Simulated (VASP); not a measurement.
# BiB (F-43m) in VASP: single point with PBEsol

Aim: the single point of BiB with PBEsol.

All numbers are computed with VASP 6.6.1; they aren't measurements. Logs are shortened: lines on timing, memory, paths and dates and some standing lists are left out, and cuts for length are marked.

## (1) The cell of the first run

Symmetry: F-43m, No. 216, cubic system. Conventional cell: a = 5.568 Å, b = 5.568 Å, c = 5.568 Å, α = 90.00°, β = 90.00°, γ = 90.00°. B (site symmetry -43m) has 4 Bi at 2.41 Å within 3.2 Å. Within 3.2 Å of Bi (site symmetry -43m) lie 4 B at 2.41 Å.

## (2) Single point, PBEsol

INCAR

```
SYSTEM = BiB
PREC = Accurate ; ENCUT = 500
EDIFF = 1E-6 ; ISMEAR = 0
SIGMA = 0.05 ; LREAL = .FALSE.
LASPH = .TRUE. ; NELM = 120
ALGO = Normal ; ISIF = 2
LWAVE = .FALSE. ; LCHARG = .TRUE.
GGA = PS ; LELF = .TRUE.
LVHAR = .TRUE. ; NBANDS = 16
GGA_COMPAT = .FALSE.
```

KPOINTS

```
Automatic mesh
0
G
  6 6 6
  0 0 0
```

POSCAR

```
BiB
1.0
    0.0000000000      2.7839587365      2.7839587365
    2.7839587365      0.0000000000      2.7839587365
    2.7839587365      2.7839587365      0.0000000000
B Bi
1 1
Direct
    0.0000000000      0.0000000000      0.0000000000
    0.2500000000      0.2500000000      0.2500000000
```

Potentials or basis: VASP PAW PBE potentials, release 64 (B, Bi_d).

On the command line:

```sh
> cat potpaw_PBE.64/B/POTCAR potpaw_PBE.64/Bi_d/POTCAR > POTCAR
> mpirun -np 1 vasp_std > vasp.out
```

OUTCAR:

```text
SYSTEM = BiB
   PREC = Accurate
   ENCUT = 500
   EDIFF = 1E-6
   ISMEAR = 0
   LREAL = .FALSE.
   LASPH = .TRUE.
   NELM = 120
   ISIF = 2
   GGA = PS

 ion  position               nearest neighbor table
   1  0.000  0.000  0.000-   2 2.41   2 2.41   2 2.41   2 2.41
   2  0.250  0.250  0.250-   1 2.41   1 2.41   1 2.41   1 2.41

  LATTYP: Found a face centered cubic cell.
 ALAT       =     5.5679174730

  Lattice vectors:

 A1 = (   0.0000000000,   2.7839587365,   2.7839587365)
 A2 = (   2.7839587365,   0.0000000000,   2.7839587365)
 A3 = (   2.7839587365,   2.7839587365,   0.0000000000)

Analysis of symmetry for initial positions (statically):
=====================================================================
 Subroutine PRICEL returns:
 Original cell was already a primitive cell.

 Routine SETGRP: Setting up the symmetry group for a
 face centered cubic supercell.

 Subroutine GETGRP returns: Found 24 space group operations
 (whereof 24 operations were pure point group operations)
 out of a pool of 48 trial point group operations.

The static configuration has the point symmetry T_d .

Analysis of symmetry for dynamics (positions and initial velocities):
=====================================================================
 Subroutine PRICEL returns:
 Original cell was already a primitive cell.

 Routine SETGRP: Setting up the symmetry group for a
 face centered cubic supercell.

 Subroutine GETGRP returns: Found 24 space group operations
 (whereof 24 operations were pure point group operations)
 out of a pool of 48 trial point group operations.

The dynamic configuration has the point symmetry T_d .

 Subroutine INISYM returns: Found 24 space group operations
 (whereof 24 operations are pure point group operations),
 and found     1 'primitive' translations

----------------------------------------------------------------------------------------

                                     Primitive cell

  volume of cell :      43.1537

  direct lattice vectors                    reciprocal lattice vectors
     0.000000000  2.783958736  2.783958736    -0.179600363  0.179600363  0.179600363
     2.783958736  0.000000000  2.783958736     0.179600363 -0.179600363  0.179600363
     2.783958736  2.783958736  0.000000000     0.179600363  0.179600363 -0.179600363

  length of vectors
     3.937112202  3.937112202  3.937112202     0.311076954  0.311076954  0.311076954

  position of ions in fractional coordinates (direct lattice)
     0.000000000  0.000000000  0.000000000
     0.250000000  0.250000000  0.250000000

  ion indices of the primitive-cell ions
   primitive index   ion index
                 1           1
                 2           2

----------------------------------------------------------------------------------------

 KPOINTS: Automatic mesh

Automatic generation of k-mesh.
 Grid dimensions read from file:
 generate k-points for:    6    6    6

 Generating k-lattice:

  Cartesian coordinates                     Fractional coordinates (reciprocal lattice)
    -0.029933394  0.029933394  0.029933394     0.166666667  0.000000000  0.000000000
     0.029933394 -0.029933394  0.029933394     0.000000000  0.166666667  0.000000000
     0.029933394  0.029933394 -0.029933394     0.000000000  0.000000000  0.166666667

  Length of vectors
     0.051846159  0.051846159  0.051846159

  Shift w.r.t. Gamma in fractional coordinates (k-lattice)
     0.000000000  0.000000000  0.000000000

 Subroutine IBZKPT returns following result:
 ===========================================

 Found     16 irreducible k-points:

 Following reciprocal coordinates:
            Coordinates               Weight
  0.000000  0.000000  0.000000      1.000000
  0.166667  0.000000  0.000000      8.000000
  0.333333  0.000000  0.000000      8.000000
  0.500000  0.000000  0.000000      4.000000
  0.166667  0.166667  0.000000      6.000000
  0.333333  0.166667  0.000000     24.000000
[... 8 lines left out ...]
 -0.333333  0.333333  0.166667     24.000000
 -0.333333  0.500000  0.166667     12.000000
   k-points           NKPTS =     16   k-points in BZ     NKDIM =     16   number of bands    NBANDS=     16
   number of dos      NEDOS =    301   number of ions     NIONS =      2
   total plane-waves  NPLWV =  27000
   dimension x,y,z NGX =    30 NGY =   30 NGZ =   30
   dimension x,y,z NGXF=    60 NGYF=   60 NGZF=   60
   ions per type =               1   1
   NGX,Y,Z   is equivalent  to a cutoff of  12.67, 12.67, 12.67 a.u.
   NGXF,Y,Z  is equivalent  to a cutoff of  25.34, 25.34, 25.34 a.u.
 SYSTEM =  BiB
   PREC   = accura    normal or accurate (medium, high low for compatibility)
   ISTART =      0    job   : 0-new  1-cont  2-samecut
   ICHARG =      2    charge: 1-file 2-atom 10-const
   ISPIN  =      1    spin polarized calculation?
   LNONCOLLINEAR =      F non collinear calculations
   LSORBIT =      F    spin-orbit coupling
   LASPH  =      T    aspherical Exc in radial PAW
   ENCUT  =  500.0 eV  36.75 Ry    6.06 a.u.   7.18  7.18  7.18*2*pi/ulx,y,z
   NELM   =    120;   NELMIN=  2; NELMDL= -5     # of ELM steps
   EDIFF  = 0.1E-05   stopping-criterion for ELM
   LREAL  =      F    real-space projection
   EDIFFG = 0.1E-04   stopping-criterion for IOM
   NSW    =      0    number of steps for IOM
   IBRION =     -1    ionic relax: 0-MD 1-quasi-New 2-CG
   NFREE  =      0    steps in history (QN), initial steepest desc. (CG)
   ISIF   =      2    stress and relaxation
   ISYM   =      2    0-nonsym 1-usesym 2-fastsym
   POTIM  = 0.5000    time-step for ionic-motion
   TEBEG  =    0.0;   TEEND  =   0.0 temperature during run
   PSTRESS=    0.0 pullay stress
   NELECT =      18.0000    total number of electrons
   NUPDOWN=      -1.0000    fix difference up-down
   EMIN   =  10.00;   EMAX   =-10.00  energy-range for DOS
   EFERMI =   0.00;   METHOD = LEGACY
   ISMEAR =     0;   SIGMA  =   0.05  broadening in eV -4-tet -1-fermi 0-gaus
   EFERMI_NEDOS =   21; number of points for ismear=-14 and -15
   IALGO  =     38    algorithm
   IMIX   =      4    mixing-type and parameters
     AMIX     =   0.40;   BMIX     =  1.00
     AMIX_MAG =   1.60;   BMIX_MAG =  1.00
  volume/ion in A,a.u.               =      21.58       145.61
  Fermi-wavevector in a.u.,A,eV,Ry     =   1.223187  2.311488 20.356854  1.496187
  Thomas-Fermi vector in A             =   2.358307
   LORBIT       =      0    0 simple, 1 ext, 2 COOP (PROOUT), +10 PAW based schemes
   GGA     = PS    functional components
   LHFCALC =     F    Hartree Fock is set to
   AEXX    =    0.0000 exact exchange contribution
   IVDW    =     0    specifies the selected vdW correction
   LEPSILON=     F    determine dielectric tensor
   LRPA    =     F    only Hartree local field effects (RPA)
 non-spin polarized calculation
 Gauss-broadening in eV      SIGMA  =   0.05
  energy-cutoff  :      500.00
  volume of cell :       43.15
 maximum number of plane-waves:      1113
 NGX is ok and might be reduce to    30

 number of electron      18.0000007 magnetization

 Free energy of the ion-electron system (eV)
  ---------------------------------------------------
  ext. energy  EPLUGINS =         0.00000000
  ---------------------------------------------------
  free energy    TOTEN  =        -9.69512035 eV

  energy without entropy =       -9.69471034  energy(sigma->0) =       -9.69491535

 E-fermi :   6.5449     XC(G=0): -10.0102

 val. band max:        6.5243202875   @ k =   0.0000   0.0000   0.0000
 cond. band min:       6.7557936354   @ k =   0.5000   0.0000   0.0000
 fundamental gap:      0.2314733479
 Fermi energy:         6.5448664447

 k-point     1 :       0.0000    0.0000    0.0000
  band No.  band energies     occupation
      1     -16.4702      2.00000
      2     -16.4702      2.00000
      3     -16.4702      2.00000
      4     -16.3980      2.00000
      5     -16.3980      2.00000
      6      -7.3267      2.00000
[... 8 lines left out ...]
     15      16.8921      0.00000
     16      16.8921      0.00000

 k-point     2 :       0.1667    0.0000    0.0000
  band No.  band energies     occupation
      1     -16.4687      2.00000
      2     -16.4617      2.00000
      3     -16.4617      2.00000
      4     -16.3971      2.00000
      5     -16.3971      2.00000
      6      -6.9922      2.00000
[... 8 lines left out ...]
     15      15.7795      0.00000
     16      15.7795      0.00000

 k-point     3 :       0.3333    0.0000    0.0000
  band No.  band energies     occupation
      1     -16.4662      2.00000
      2     -16.4509      2.00000
      3     -16.4509      2.00000
      4     -16.3888      2.00000
      5     -16.3888      2.00000
      6      -6.0987      2.00000
[... 8 lines left out ...]
     15      16.1594      0.00000
     16      16.1594      0.00000

 k-point     4 :       0.5000    0.0000    0.0000
  band No.  band energies     occupation
      1     -16.4652      2.00000
      2     -16.4491      2.00000
      3     -16.4491      2.00000
      4     -16.3812      2.00000
      5     -16.3812      2.00000
      6      -5.4018      2.00000
[... 8 lines left out ...]
     15      17.4714      0.00000
     16      17.4714      0.00000
[... 172 lines left out ...]
 k-point    14 :       0.5000    0.3333    0.1667
  band No.  band energies     occupation
      1     -16.4751      2.00000
      2     -16.4373      2.00000
      3     -16.4184      2.00000
      4     -16.4065      2.00000
      5     -16.3815      2.00000
      6      -5.3657      2.00000
[... 8 lines left out ...]
     15      17.7173      0.00000
     16      18.1147      0.00000

 k-point    15 :      -0.3333    0.3333    0.1667
  band No.  band energies     occupation
      1     -16.4648      2.00000
      2     -16.4416      2.00000
      3     -16.4131      2.00000
      4     -16.4011      2.00000
      5     -16.3849      2.00000
      6      -4.7923      2.00000
[... 8 lines left out ...]
     15      17.4539      0.00000
     16      18.5921      0.00000

 k-point    16 :      -0.3333    0.5000    0.1667
  band No.  band energies     occupation
      1     -16.4806      2.00000
      2     -16.4216      2.00000
      3     -16.4199      2.00000
      4     -16.3961      2.00000
      5     -16.3804      2.00000
      6      -4.5188      2.00000
[... 8 lines left out ...]
     15      18.4387      0.00000
     16      19.1160      0.00000

------------------------ aborting loop because EDIFF is reached ----------------------------------------

  FORCE on cell =-STRESS in cart. coord.  units (eV):
  Direction    XX          YY          ZZ          XY          YZ          ZX
  --------------------------------------------------------------------------------------
  -------------------------------------------------------------------------------------
  Total       -1.1712602     -1.1712602     -1.1712602     -0.0000000      0.0000000      0.0000000
  in kB      -43.4856134    -43.4856134    -43.4856134     -0.0000000      0.0000000      0.0000000
  external PRESSURE =     -43.4856134 kB  Pullay stress =       0.0000000 kB

 VOLUME and BASIS-vectors are now :
 -----------------------------------------------------------------------------
  energy-cutoff  :      500.00
  volume of cell :       43.15
      direct lattice vectors                 reciprocal lattice vectors
     0.000000000  2.783958736  2.783958736    -0.179600363  0.179600363  0.179600363
     2.783958736  0.000000000  2.783958736     0.179600363 -0.179600363  0.179600363
     2.783958736  2.783958736  0.000000000     0.179600363  0.179600363 -0.179600363

 POSITION                                       TOTAL-FORCE (eV/Angst)
 -----------------------------------------------------------------------------------
      0.00000      0.00000      0.00000        -0.000000     -0.000000     -0.000000
      1.39198      1.39198      1.39198         0.000000      0.000000      0.000000
 -----------------------------------------------------------------------------------
    total drift:                                0.000000      0.000000      0.000000

  FREE ENERGIE OF THE ION-ELECTRON SYSTEM (eV)
  ---------------------------------------------------
  free  energy   TOTEN  =        -9.6951203511 eV

  energy  without entropy=       -9.6947103391  energy(sigma->0) =       -9.69491535
```

It took 23 s on 1 thread of Intel Xeon (Emerald Rapids), shared host; peak memory 0.16 GiB.

Results:

| Quantity | Value |
| --- | --- |
| Free energy | -9.6951 eV |
| Pressure | -4.3 GPa |
| Band gap on the k mesh | zero (filled and empty bands touch) |

Levels at points of the mesh, in eV from the Fermi level:
```csv
k point,band 7,band 8,band 9,band 10,band 11,band 12
"(0.00, 0.00, 0.00)",-0.04,-0.02,-0.02,-0.02,2.68,2.68
"(0.50, 0.00, 0.00)",-7.48,-1.56,-1.56,0.21,4.02,4.02
"(0.50, 0.50, 0.00)",-7.63,-3.35,-3.35,0.80,0.87,8.10
```

Caveat: the cell stands under tension; the PAW data sets were made with another functional, which shifts forces and pressure a little; spin-orbit coupling is left out, which moves the levels of the heavy elements.

The gap in the log of VASP goes by the Fermi energy; the results here count the filled bands.